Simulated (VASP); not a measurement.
# FeO (I4/mmm) in VASP: further runs

The runs below take FeO through single point, with PBE.

All numbers are computed with VASP 6.6.1; they aren't measurements. Logs are shortened: lines on timing, memory, paths and dates and some standing lists are left out, and cuts for length are marked.

**1. The cell of the first run**

The structure is tetragonal, space group I4/mmm (No. 139). Conventional cell: a = 3.204 Å, b = 3.204 Å, c = 4.167 Å, α = 90.00°, β = 90.00°, γ = 90.00°. Within 2.8 Å of Fe (site symmetry 4/mmm) lie 6 O at 2.08 to 2.27 Å. O (site symmetry 4/mmm) has 6 Fe at 2.08 to 2.27 Å within 2.8 Å.

**2. Single point, PBE, collinear spin, ferromagnetic start**

Input file INCAR:

```
SYSTEM = FeO
PREC     = Accurate       ! precision mode
ENCUT    = 600            ! plane-wave cutoff, eV
EDIFF    = 1E-6           ! SCF threshold, eV
ISMEAR   = 0              ! smearing method
SIGMA    = 0.1            ! smearing width, eV
LREAL    = .FALSE.        ! projectors in reciprocal space
LASPH    = .TRUE.         ! aspherical terms in the spheres
NELM     = 200            ! most SCF steps
ALGO     = Normal         ! electronic algorithm
ISIF     = 2              ! what is computed and relaxed
LWAVE    = .FALSE.        ! write WAVECAR
LCHARG   = .FALSE.        ! write CHGCAR
ISPIN    = 2              ! spin polarisation
MAGMOM   = 4 4 0 0        ! initial moments
LORBIT   = 11             ! projections on sites
LMAXMIX  = 4              ! l up to which the mixer works
GGA      = PE             ! functional
NBANDS   = 26             ! bands
GGA_COMPAT= .FALSE.
```

Input file KPOINTS:

```
Automatic mesh
0
G
  6 6 4
  0 0 0
```

Input file POSCAR:

```
FeO
1.0
    2.6281662533     -1.6021035014      0.0000000000
    2.6281662533      1.6021035014      0.0000000000
   -1.3498295265      0.0000000000      5.0800586090
Fe O
2 2
Direct
    0.5000000000      0.5000000000      0.5000000000
    0.0000000000      0.0000000000      0.0000000000
    0.7500000000      0.7500000000      0.2500000000
    0.2500000000      0.2500000000      0.7500000000
```

Potentials or basis: VASP PAW PBE potentials, release 64 (Fe, O).

Command:

```
> cat potpaw_PBE.64/Fe/POTCAR potpaw_PBE.64/O/POTCAR > POTCAR
> mpirun -np 1 vasp_std > vasp.out
```

OUTCAR:

```text
SYSTEM = FeO
   PREC = Accurate
   ENCUT = 600
   EDIFF = 1E-6
   ISMEAR = 0
   LREAL = .FALSE.
   LASPH = .TRUE.
   NELM = 200
   ISIF = 2
   ISPIN = 2
   LORBIT = 11
   GGA = PE

 ion  position               nearest neighbor table
   1  0.500  0.500  0.500-   3 2.08   4 2.08   4 2.27   4 2.27   3 2.27   3 2.27   2 3.08   2 3.08
                             2 3.08   2 3.08
   2  0.000  0.000  0.000-   3 2.08   4 2.08   3 2.27   3 2.27   4 2.27   4 2.27   1 3.08   1 3.08
                             1 3.08   1 3.08
   3  0.750  0.750  0.250-   1 2.08   2 2.08   1 2.27   1 2.27   2 2.27   2 2.27
   4  0.250  0.250  0.750-   1 2.08   2 2.08   2 2.27   2 2.27   1 2.27   1 2.27

  LATTYP: Found a base centered monoclinic cell.
 ALAT       =     5.2563325066
 B/A-ratio  =     0.6095898611
 C/A-ratio  =     1.0000000688
 COS(beta)  =    -0.2568006175

  Lattice vectors:

 A1 = (   2.6281662533,  -1.6021035014,   0.0000000000)
 A2 = (   2.6281662533,   1.6021035014,   0.0000000000)
 A3 = (  -1.3498295265,   0.0000000000,   5.0800586090)

Analysis of symmetry for initial positions (statically):
=====================================================================
 Subroutine PRICEL returns following result:

  LATTYP: Found a body centered tetragonal cell.
 ALAT       =     3.2042066493
 C/A-ratio  =     1.3004106651
[... 12 lines left out ...]
 Subroutine GETGRP returns: Found  4 space group operations
 (whereof  4 operations were pure point group operations)
 out of a pool of  4 trial point group operations.

The static configuration has the point symmetry C_2h.

Analysis of symmetry for dynamics (positions and initial velocities):
=====================================================================
 Subroutine PRICEL returns following result:

  LATTYP: Found a body centered tetragonal cell.
 ALAT       =     3.2042066493
 C/A-ratio  =     1.3004106651
[... 12 lines left out ...]
 Subroutine GETGRP returns: Found  4 space group operations
 (whereof  4 operations were pure point group operations)
 out of a pool of  4 trial point group operations.

The dynamic configuration has the point symmetry C_2h.

Analysis of structural, dynamic, and magnetic symmetry:
=====================================================================
 Subroutine PRICEL returns following result:

  LATTYP: Found a body centered tetragonal cell.
 ALAT       =     3.2042066493
 C/A-ratio  =     1.3004106651
[... 12 lines left out ...]
 Subroutine GETGRP returns: Found  4 space group operations
 (whereof  4 operations were pure point group operations)
 out of a pool of  4 trial point group operations.

The overall configuration has the point symmetry C_2h.

 Subroutine INISYM returns: Found  4 space group operations
[... 127 lines left out ...]
   LRPA    =     F    only Hartree local field effects (RPA)
 spin polarized calculation
 Gauss-broadening in eV      SIGMA  =   0.10
  energy-cutoff  :      600.00
  volume of cell :       42.78
 maximum number of plane-waves:      1458
 NGX is ok and might be reduce to    28
   NGX = 13   NGY = 13   NGZ = 21

 number of electron      27.9999989 magnetization       8.0118582

 Free energy of the ion-electron system (eV)
  ---------------------------------------------------
  ext. energy  EPLUGINS =         0.00000000
  ---------------------------------------------------
  free energy    TOTEN  =       -29.73583267 eV

  energy without entropy =      -29.71853526  energy(sigma->0) =      -29.72718397

 E-fermi :   5.4957     XC(G=0): -11.7947

 val. band max:        5.4869032059   @ k =  -0.3333   0.3333   0.2500
 cond. band min:       5.4962732742   @ k =   0.5000   0.1667  -0.0000
 fundamental gap:      0.0093700682
 Fermi energy:         5.4957317253

 spin component 1

 k-point     1 :       0.0000    0.0000    0.0000
  band No.  band energies     occupation
      1     -14.7546      1.00000
      2     -13.7286      1.00000
      3      -2.7571      1.00000
      4      -0.9034      1.00000
      5      -0.7422      1.00000
      6       1.5899      1.00000
[... 685 lines left out ...]
     25      19.0197      0.00000
     26      19.2924      0.00000

 [... further k-points ...]

 spin component 2

 k-point     1 :       0.0000    0.0000    0.0000
  band No.  band energies     occupation
      1     -14.2298      1.00000
      2     -13.1898      1.00000
      3      -2.0126      1.00000
      4       0.5774      1.00000
      5       0.7611      1.00000
      6       2.2167      1.00000
[... 685 lines left out ...]
     25      20.0118      0.00000
     26      20.2454      0.00000

 [... further k-points ...]

------------------------ aborting loop because EDIFF is reached ----------------------------------------

  FORCE on cell =-STRESS in cart. coord.  units (eV):
  Direction    XX          YY          ZZ          XY          YZ          ZX
  --------------------------------------------------------------------------------------
  -------------------------------------------------------------------------------------
  Total       -2.0081345     -2.7773513     -2.2478285      0.0000000      0.0000000     -0.6583910
  in kB      -75.2075170   -104.0157919    -84.1844015      0.0000000      0.0000000    -24.6576884
  external PRESSURE =     -87.8025701 kB  Pullay stress =       0.0000000 kB

 VOLUME and BASIS-vectors are now :
 -----------------------------------------------------------------------------
  energy-cutoff  :      600.00
  volume of cell :       42.78
      direct lattice vectors                 reciprocal lattice vectors
     2.628166253 -1.602103501  0.000000000     0.190246716 -0.312089699  0.050550723
     2.628166253  1.602103501  0.000000000     0.190246716  0.312089699  0.050550723
    -1.349829526  0.000000000  5.080058609     0.000000000  0.000000000  0.196848123

 POSITION                                       TOTAL-FORCE (eV/Angst)
 -----------------------------------------------------------------------------------
      1.95325      0.00000      2.54003        -0.000000      0.000000     -0.000000
      0.00000      0.00000      0.00000         0.000000     -0.000000     -0.000000
      3.60479      0.00000      1.27001         0.000000      0.000000      0.000000
      0.30171      0.00000      3.81004        -0.000000     -0.000000     -0.000000
 -----------------------------------------------------------------------------------
    total drift:                                0.000000     -0.000000      0.000000

  FREE ENERGIE OF THE ION-ELECTRON SYSTEM (eV)
  ---------------------------------------------------
  free  energy   TOTEN  =       -29.7358326659 eV

  energy  without entropy=      -29.7185352646  energy(sigma->0) =      -29.72718397

 total charge

# of ion       s       p       d       tot
------------------------------------------
    1        0.279   0.326   6.052   6.656
    2        0.279   0.326   6.052   6.656
    3        1.554   3.410   0.000   4.964
    4        1.554   3.410   0.000   4.964
--------------------------------------------------
tot          3.667   7.471  12.103  23.241

 magnetization (x)

# of ion       s       p       d       tot
------------------------------------------
    1        0.031   0.019   3.570   3.621
    2        0.031   0.019   3.570   3.621
    3        0.027   0.269   0.000   0.296
    4        0.027   0.269   0.000   0.296
--------------------------------------------------
tot          0.117   0.576   7.141   7.834
```

OSZICAR:

```text
N       E                     dE             d eps       ncg     rms          rms(c)
DAV:   1     0.253620295538E+03    0.25362E+03   -0.14554E+04  4976   0.145E+03
DAV:   2    -0.581449156909E+01   -0.25943E+03   -0.23170E+03  4984   0.321E+02
DAV:   3    -0.349235726597E+02   -0.29109E+02   -0.27526E+02  5620   0.122E+02
DAV:   4    -0.356749657454E+02   -0.75139E+00   -0.74700E+00  5472   0.203E+01
DAV:   5    -0.356856483803E+02   -0.10683E-01   -0.10680E-01  5436   0.238E+00    0.216E+01
DAV:   6    -0.315082664132E+02    0.41774E+01   -0.31761E+01  6380   0.797E+01    0.278E+01
DAV:   7    -0.297341943771E+02    0.17741E+01   -0.65708E+00  6334   0.505E+01    0.123E+01
DAV:   8    -0.297727149994E+02   -0.38521E-01   -0.82123E-01  5792   0.720E+00    0.766E+00
DAV:   9    -0.297483535653E+02    0.24361E-01   -0.16396E-01  7458   0.755E+00    0.244E+00
DAV:  10    -0.297357383841E+02    0.12615E-01   -0.99017E-02  6376   0.620E+00    0.461E-01
DAV:  11    -0.297357682565E+02   -0.29872E-04   -0.18076E-02  7082   0.129E+00    0.149E-01
DAV:  12    -0.297358215775E+02   -0.53321E-04   -0.69526E-04  5198   0.231E-01    0.792E-02
DAV:  13    -0.297358223004E+02   -0.72293E-06   -0.16178E-04  6808   0.922E-02    0.386E-02
DAV:  14    -0.297358329590E+02   -0.10659E-04   -0.24475E-05  6210   0.562E-02    0.226E-02
DAV:  15    -0.297358326659E+02    0.29315E-06   -0.42685E-06  4852   0.318E-02
   1 F= -.29735833E+02 E0= -.29727184E+02  d E =-.172974E-01  mag=     8.0127
```

stdout:

```text
POSCAR found type information on POSCAR FeO
 POSCAR found :  2 types and       4 ions
 scaLAPACK will be used
 LDA part: xc-table for (Slater+PW92), standard interpolation
 POSCAR, INCAR and KPOINTS ok, starting setup
 FFT: planning ... GRIDC
 FFT: planning ... GRID_SOFT
 FFT: planning ... GRID
 WAVECAR not read
 entering main loop
```

Run time: 2.3 min. Hardware: 1 thread of Oxide Virtual Turin-like, shared host; peak memory 0.22 GiB.

Results:

| Property | Result |
| --- | --- |
| Free energy | -29.7358 eV |
| Pressure | -8.8 GPa |
| Band gap on the k mesh | zero (filled and empty bands overlap) |
| Net moment | 8.01 μB per cell |
| Site moments | Fe +3.62; O +0.30 μB |
| Valence electrons inside the program's atomic spheres | Fe 6.66; O 4.96 |

Caveat: the k points lie up to 0.39 Å⁻¹ apart, too coarse for converged energies and pressures of a metal; semilocal functionals often make such compounds metallic where correlation or magnetic order opens a gap, which also shifts bond lengths; the run started ferromagnetic, and an antiferromagnetic order may lie lower in energy. With open d or f shells a metallic result of PBE can be an artefact of self-interaction; +U or a hybrid may open a gap.

**3. Single point, PBE**

Input file INCAR:

```
SYSTEM = FeO
PREC = Accurate ; ENCUT = 600
EDIFF = 1E-6 ; ISMEAR = 0
SIGMA = 0.1 ; LREAL = .FALSE.
LASPH = .TRUE. ; NELM = 120
ALGO = Normal ; ISIF = 2
LWAVE = .FALSE. ; LCHARG = .TRUE.
GGA = PE ; LELF = .TRUE.
LVHAR = .TRUE. ; NBANDS = 22
GGA_COMPAT = .FALSE.
```

Input file KPOINTS:

```
Automatic mesh
0
G
  16 16 8
  0 0 0
```

POSCAR is that of step 2.

Potentials or basis: VASP PAW PBE potentials, release 64 (Fe, O).

Command:

```
> cat potpaw_PBE.64/Fe/POTCAR potpaw_PBE.64/O/POTCAR > POTCAR
> mpirun -np 1 vasp_std > vasp.out
```

It took 15 min on 1 thread of Oxide Virtual Turin-like, shared host; peak memory 0.6 GiB.

Results (log left out):

- Free energy: -26.6039 eV
- Pressure: -29.9 GPa
- Band gap on the k mesh: zero (bands 14 and 15 overlap by 0.46 eV)

Stress tensor (GPa, compression positive):
```
-30.28   0.00   0.60
  0.00 -29.50   0.00
  0.60   0.00 -29.96
```

Levels at points of the mesh, in eV from the Fermi level:
| k point | band 12 | band 13 | band 14 | band 15 | band 16 | band 17 |
| --- | --- | --- | --- | --- | --- | --- |
| (0.00, 0.00, 0.00) | -0.83 | -0.73 | -0.28 | -0.21 | -0.02 | 0.99 |
| (0.50, 0.00, 0.00) | -0.13 | -0.02 | -0.02 | 0.49 | 0.49 | 0.79 |
| (0.50, 0.50, 0.00) | -0.16 | -0.03 | -0.03 | -0.02 | 0.01 | 1.34 |
| (0.00, 0.00, 0.50) | -0.73 | -0.56 | -0.56 | 0.45 | 0.45 | 0.64 |
| (0.50, 0.00, 0.50) | -0.21 | -0.02 | 0.02 | 0.03 | 0.04 | 1.34 |
| (0.50, 0.50, 0.50) | -0.13 | -0.06 | -0.06 | 0.58 | 0.58 | 0.67 |

Caveat: the cell stands under tension; the run has no spin polarisation; semilocal functionals often make such compounds metallic where correlation or magnetic order opens a gap, which also shifts bond lengths.
